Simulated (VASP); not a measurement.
# P (Cmce) in VASP: relaxation of cell and atoms with PBE+D3(BJ)

Aim: the relaxation of cell and atoms of P with PBE+D3(BJ).

Everything below comes from runs of VASP 6.6.1. Logs are shortened: lines on timing, memory, paths and dates and some standing lists are left out, and cuts for length are marked.

## Step 1: The cell of the first run

It takes space group Cmce (No. 64, orthorhombic). The conventional cell has a = 3.316 Å, b = 10.484 Å, c = 4.379 Å, α = 90.00°, β = 90.00°, γ = 90.00°. Within 2.9 Å of P (site symmetry m) lie 3 P at 2.22 to 2.24 Å.

## Step 2: Relaxation of cell and atoms, PBE+D3(BJ)

Input file INCAR:

```
PREC = Accurate ; ENCUT = 600
EDIFF = 1E-6 ; ISMEAR = -1
SIGMA = 0.02 ; LREAL = F
LASPH = T ; NELM = 80
ALGO = Normal ; ISIF = 3
LWAVE = F ; LCHARG = F
GGA = PE ; IVDW = 12
IBRION = 2 ; NSW = 80
EDIFFG = -0.005
```

Input file KPOINTS:

```
Automatic mesh
0
Gamma
  8 8 6
```

Input file POSCAR:

```
P
1.0
    1.6582000000     -5.2420000000      0.0000000000
    1.6582000000      5.2420000000      0.0000000000
    0.0000000000      0.0000000000      4.3793000000
P
4
Direct
    0.8983800000      0.1016200000      0.0806800000
    0.6016200000      0.3983800000      0.5806800000
    0.1016200000      0.8983800000      0.9193200000
    0.3983800000      0.6016200000      0.4193200000
```

Potentials or basis: VASP PAW PBE potentials, release 64 (P).

The run is started by

```sh
$ cat potpaw_PBE.64/P/POTCAR > POTCAR
$ mpirun -np 1 vasp_std > vasp.out
```

OUTCAR:

```text
PREC = Accurate
   ENCUT = 600
   EDIFF = 1E-6
   ISMEAR = -1
   LREAL = F
   LASPH = T
   NELM = 80
   ISIF = 3
   GGA = PE
   IVDW = 12
   IBRION = 2
   NSW = 80
   EDIFFG = -0.005
 IVDW          = 12

 ion  position               nearest neighbor table
   1  0.898  0.102  0.081-   4 2.22   4 2.22   3 2.24
   2  0.602  0.398  0.581-   3 2.22   3 2.22   4 2.24
   3  0.102  0.898  0.919-   2 2.22   2 2.22   1 2.24
   4  0.398  0.602  0.419-   1 2.22   1 2.22   2 2.24

  LATTYP: Found a base centered orthorhombic cell.
 ALAT       =     3.3164000000
 B/A-ratio  =     3.1612591967
 C/A-ratio  =     1.3204981305

  Lattice vectors:

 A1 = (   1.6582000000,  -5.2420000000,   0.0000000000)
 A2 = (   1.6582000000,   5.2420000000,   0.0000000000)
 A3 = (   0.0000000000,   0.0000000000,   4.3793000000)

Analysis of symmetry for initial positions (statically):
=====================================================================
 Subroutine PRICEL returns:
 Original cell was already a primitive cell.

 Routine SETGRP: Setting up the symmetry group for a
 base centered orthorhombic supercell.

 Subroutine GETGRP returns: Found  8 space group operations
 (whereof  4 operations were pure point group operations)
 out of a pool of  8 trial point group operations.

The static configuration has the point symmetry C_2h.
 The point group associated with its full space group is D_2h.

Analysis of symmetry for dynamics (positions and initial velocities):
=====================================================================
 Subroutine PRICEL returns:
 Original cell was already a primitive cell.

 Routine SETGRP: Setting up the symmetry group for a
 base centered orthorhombic supercell.

 Subroutine GETGRP returns: Found  8 space group operations
 (whereof  4 operations were pure point group operations)
 out of a pool of  8 trial point group operations.

The dynamic configuration has the point symmetry C_2h.
 The point group associated with its full space group is D_2h.

 Subroutine INISYM returns: Found  8 space group operations
 (whereof  4 operations are pure point group operations),
 and found     1 'primitive' translations

----------------------------------------------------------------------------------------

                                     Primitive cell

  volume of cell :      76.1322

  direct lattice vectors                    reciprocal lattice vectors
     1.658200000 -5.242000000  0.000000000     0.301531781 -0.095383441  0.000000000
     1.658200000  5.242000000  0.000000000     0.301531781  0.095383441  0.000000000
     0.000000000  0.000000000  4.379300000     0.000000000  0.000000000  0.228346996

  length of vectors
     5.498017028  5.498017028  4.379300000     0.316258464  0.316258464  0.228346996

  position of ions in fractional coordinates (direct lattice)
     0.898380000  0.101620000  0.080680000
     0.601620000  0.398380000  0.580680000
     0.101620000  0.898380000  0.919320000
     0.398380000  0.601620000  0.419320000

  ion indices of the primitive-cell ions
   primitive index   ion index
                 1           1
                 2           2
                 3           3
                 4           4

----------------------------------------------------------------------------------------

 KPOINTS: Automatic mesh

Automatic generation of k-mesh.
 Grid dimensions read from file:
 generate k-points for:    8    8    6

 Generating k-lattice:

  Cartesian coordinates                     Fractional coordinates (reciprocal lattice)
     0.037691473 -0.011922930  0.000000000     0.125000000  0.000000000  0.000000000
     0.037691473  0.011922930  0.000000000     0.000000000  0.125000000  0.000000000
     0.000000000  0.000000000  0.038057833     0.000000000  0.000000000  0.166666667

  Length of vectors
     0.039532308  0.039532308  0.038057833

  Shift w.r.t. Gamma in fractional coordinates (k-lattice)
     0.000000000  0.000000000  0.000000000

 Subroutine IBZKPT returns following result:
 ===========================================

 Found     84 irreducible k-points:

 Following reciprocal coordinates:
            Coordinates               Weight
  0.000000  0.000000  0.000000      1.000000
  0.125000  0.000000  0.000000      4.000000
  0.250000  0.000000  0.000000      4.000000
  0.375000 -0.000000  0.000000      4.000000
  0.500000  0.000000  0.000000      2.000000
  0.125000  0.125000  0.000000      2.000000
[... 16 lines left out ...]
  0.125000  0.000000  0.166667      8.000000
  0.250000  0.000000  0.166667      8.000000
 [... further k-points ...]
   k-points           NKPTS =     84   k-points in BZ     NKDIM =     84   number of bands    NBANDS=     14
   number of dos      NEDOS =    301   number of ions     NIONS =      4
   total plane-waves  NPLWV =  82944
   dimension x,y,z NGX =    48 NGY =   48 NGZ =   36
   dimension x,y,z NGXF=    96 NGYF=   96 NGZF=   72
   ions per type =               4
   NGX,Y,Z   is equivalent  to a cutoff of  14.51, 14.51, 13.67 a.u.
   NGXF,Y,Z  is equivalent  to a cutoff of  29.03, 29.03, 27.33 a.u.
 SYSTEM =  unknown system
   PREC   = accura    normal or accurate (medium, high low for compatibility)
   ISTART =      0    job   : 0-new  1-cont  2-samecut
   ICHARG =      2    charge: 1-file 2-atom 10-const
   ISPIN  =      1    spin polarized calculation?
   LNONCOLLINEAR =      F non collinear calculations
   LSORBIT =      F    spin-orbit coupling
   LASPH  =      T    aspherical Exc in radial PAW
   ENCUT  =  600.0 eV  44.10 Ry    6.64 a.u.  10.98 10.98  8.75*2*pi/ulx,y,z
   NELM   =     80;   NELMIN=  2; NELMDL= -5     # of ELM steps
   EDIFF  = 0.1E-05   stopping-criterion for ELM
   LREAL  =      F    real-space projection
   EDIFFG = -.5E-02   stopping-criterion for IOM
   NSW    =     80    number of steps for IOM
   IBRION =      2    ionic relax: 0-MD 1-quasi-New 2-CG
   NFREE  =      1    steps in history (QN), initial steepest desc. (CG)
   ISIF   =      3    stress and relaxation
   ISYM   =      2    0-nonsym 1-usesym 2-fastsym
   POTIM  = 0.5000    time-step for ionic-motion
   TEBEG  =    0.0;   TEEND  =   0.0 temperature during run
   PSTRESS=    0.0 pullay stress
   NELECT =      20.0000    total number of electrons
   NUPDOWN=      -1.0000    fix difference up-down
   EMIN   =  10.00;   EMAX   =-10.00  energy-range for DOS
   EFERMI =   0.00;   METHOD = LEGACY
   ISMEAR =    -1;   SIGMA  =   0.02  broadening in eV -4-tet -1-fermi 0-gaus
   EFERMI_NEDOS =   21; number of points for ismear=-14 and -15
   IALGO  =     38    algorithm
   IMIX   =      4    mixing-type and parameters
     AMIX     =   0.40;   BMIX     =  1.00
     AMIX_MAG =   1.60;   BMIX_MAG =  1.00
  volume/ion in A,a.u.               =      19.03       128.44
  Fermi-wavevector in a.u.,A,eV,Ry     =   1.048484  1.981348 14.957149  1.099319
  Thomas-Fermi vector in A             =   2.183408
   LORBIT       =      0    0 simple, 1 ext, 2 COOP (PROOUT), +10 PAW based schemes
   GGA     = PE    functional components
   LHFCALC =     F    Hartree Fock is set to
   AEXX    =    0.0000 exact exchange contribution
   IVDW    =    12    specifies the selected vdW correction
   LEPSILON=     F    determine dielectric tensor
   LRPA    =     F    only Hartree local field effects (RPA)
 conjugate gradient relaxation of ions
 non-spin polarized calculation
  energy-cutoff  :      600.00
  volume of cell :       76.13
 maximum number of plane-waves:      2578
 NGX is ok and might be reduce to    48

--------------------------------------- Ionic step        1  -------------------------------------------

 number of electron      20.0000000 magnetization

 Free energy of the ion-electron system (eV)
  ---------------------------------------------------
  ext. energy  EPLUGINS =         0.00000000
  ---------------------------------------------------
  free energy    TOTEN  =       -21.46608145 eV

  energy without entropy =      -21.46604193  energy(sigma->0) =      -21.46606169

------------------------ aborting loop because EDIFF is reached ----------------------------------------

 Edisp (eV)   -1.46854

 E8    (eV) :    -0.5562
[... 111 lines left out ...]
  FREE ENERGIE OF THE ION-ELECTRON SYSTEM (eV)
  ---------------------------------------------------
  free  energy   TOTEN  =       -22.9424960374 eV

  energy  without entropy=      -22.9423342850  energy(sigma->0) =      -22.94241516

 E-fermi :   6.9822     XC(G=0):  -9.9896

 val. band max:        6.9773975042   @ k =  -0.3750   0.3750   0.0000
 cond. band min:       7.0072959732   @ k =   0.5000   0.1250   0.0000
 fundamental gap:      0.0298984691
 Fermi energy:         6.9822321676

 k-point     1 :       0.0000    0.0000    0.0000
  band No.  band energies     occupation
      1      -9.0787      2.00000
      2      -5.9712      2.00000
      3      -2.5906      2.00000
      4      -0.2129      2.00000
      5       1.8379      2.00000
      6       2.3381      2.00000
      7       2.9257      2.00000
      8       3.9677      2.00000
      9       4.4057      2.00000
     10       5.5090      2.00000
     11       7.6465      0.00000
     12       8.1354      0.00000
     13       8.9243      0.00000
     14      10.1044      0.00000
[... 377 lines left out ...]
      1      -8.1309      2.00000
      2      -5.5206      2.00000
      3      -3.1967      2.00000
      4      -0.3020      2.00000
      5       0.6235      2.00000
      6       0.9677      2.00000
      7       2.7631      2.00000
      8       3.3939      2.00000
      9       4.4986      2.00000
     10       5.1595      2.00000
     11       8.0123      0.00000
     12       8.6058      0.00000
     13       9.3087      0.00000
     14      10.3578      0.00000

 [... further k-points ...]

[... ionic steps 4 to 17 ...]

--------------------------------------- Ionic step       18  -------------------------------------------

 number of electron      20.0000000 magnetization

------------------------ aborting loop because EDIFF is reached ----------------------------------------
[... 79 lines left out ...]
--------------------------------------- Ionic step       20  -------------------------------------------

 number of electron      20.0000000 magnetization

 Free energy of the ion-electron system (eV)
  ---------------------------------------------------
  ext. energy  EPLUGINS =         0.00000000
  ---------------------------------------------------
  free energy    TOTEN  =       -21.37473290 eV

  energy without entropy =      -21.37426977  energy(sigma->0) =      -21.37450134

 E-fermi :   7.4660     XC(G=0): -10.2628

 val. band max:        7.4019410645   @ k =   0.5000   0.1250   0.0000
 cond. band min:       7.4682621882   @ k =   0.5000   0.3750   0.0000
 fundamental gap:      0.0663211237
 Fermi energy:         7.4660184772

 k-point     1 :       0.0000    0.0000    0.0000
  band No.  band energies     occupation
      1      -8.6160      2.00000
      2      -5.2585      2.00000
      3      -1.8026      2.00000
      4       0.1063      2.00000
      5       2.3066      2.00000
      6       3.1429      2.00000
      7       3.3424      2.00000
      8       4.5425      2.00000
      9       4.7621      2.00000
     10       5.9959      2.00000
     11       8.4090      0.00000
     12       8.6608      0.00000
     13       9.3145      0.00000
     14      10.8266      0.00000
[... 377 lines left out ...]
      1      -7.6522      2.00000
      2      -4.8389      2.00000
      3      -2.6451      2.00000
      4       0.1629      2.00000
      5       1.0684      2.00000
      6       1.4604      2.00000
      7       3.3070      2.00000
      8       4.0498      2.00000
      9       5.1307      2.00000
     10       5.7334      2.00000
     11       8.5556      0.00000
     12       9.1170      0.00000
     13      10.0228      0.00000
     14      11.0365      0.00000

 [... further k-points ...]

------------------------ aborting loop because EDIFF is reached ----------------------------------------

 Edisp (eV)   -1.59253

 E8    (eV) :    -0.6030
[... 27 lines left out ...]
  FREE ENERGIE OF THE ION-ELECTRON SYSTEM (eV)
  ---------------------------------------------------
  free  energy   TOTEN  =       -22.9672651990 eV

  energy  without entropy=      -22.9668020721  energy(sigma->0) =      -22.96703364

 reached required accuracy - stopping structural energy minimisation
```

Wall time 18 min (1 thread of Intel Xeon Platinum 8259CL at 2.50GHz (Skylake/Cascade Lake), shared host); peak memory 0.33 GiB.

Results:

- Free energy: -22.9673 eV
- Relaxed volume: 17.63 Å³/atom
- Relaxed cell: a = 5.344 Å, b = 5.344 Å, c = 4.186 Å, α = 90.00°, β = 90.00°, γ = 143.86°
- Space group after relaxing (to 0.1 Å): Cmce (No. 64)
- Energy gained by relaxing: 8.2 meV/atom
- Ionic steps: 20
- Pressure after relaxing: 0.0 GPa
- Band gap on the k mesh: zero (bands 10 and 11 overlap by 0.25 eV)
- Dispersion energy per atom: -0.398 eV

Forces in eV/Å, atoms in the order of the input:
```
P    0.000  0.001 -0.003
P    0.000 -0.001 -0.003
P    0.000 -0.001  0.003
P    0.000  0.001  0.003
```

The path:
```csv
step,energy change (eV),largest force (eV/Å),pressure (GPa),volume (Å³)
1,0.0000,0.0688,-1.39,76.13
2,-0.0076,0.2213,0.40,74.32
3,-0.0079,0.1949,0.11,74.59
4,-0.0145,0.1162,0.03,73.94
5,-0.0199,0.1702,-0.20,72.32
6,-0.0234,0.1481,-0.14,71.85
7,-0.0290,0.1018,0.04,70.67
8,-0.0248,0.1046,0.63,68.33
9,-0.0301,0.0764,0.20,69.97
10,-0.0318,0.0429,0.11,70.22
11,-0.0326,0.0113,-0.01,70.61
12,-0.0326,0.0067,0.01,70.55
13,-0.0326,0.0072,0.02,70.57
14,-0.0326,0.0092,0.00,70.59
15,-0.0326,0.0053,-0.02,70.59
16,-0.0326,0.0063,-0.06,70.58
17,-0.0326,0.0054,-0.04,70.56
18,-0.0326,0.0034,0.01,70.51
19,-0.0326,0.0017,0.01,70.51
20,-0.0326,0.0029,0.01,70.51
```

Final structure:
```cif
data_structure
_symmetry_space_group_name_H-M 'P 1'
_symmetry_Int_Tables_number 1
_cell_length_a 5.3439
_cell_length_b 5.3439
_cell_length_c 4.1862
_cell_angle_alpha 90.000
_cell_angle_beta 90.000
_cell_angle_gamma 143.859
_cell_volume 70.51
loop_
_atom_site_label
_atom_site_type_symbol
_atom_site_fract_x
_atom_site_fract_y
_atom_site_fract_z
_atom_site_occupancy
P1 P 0.89374 0.10626 0.07298 1
P2 P 0.60626 0.39374 0.57298 1
P3 P 0.10626 0.89374 0.92702 1
P4 P 0.39374 0.60626 0.42702 1
```

The gap in the log of VASP goes by the Fermi energy; the results here count the filled bands.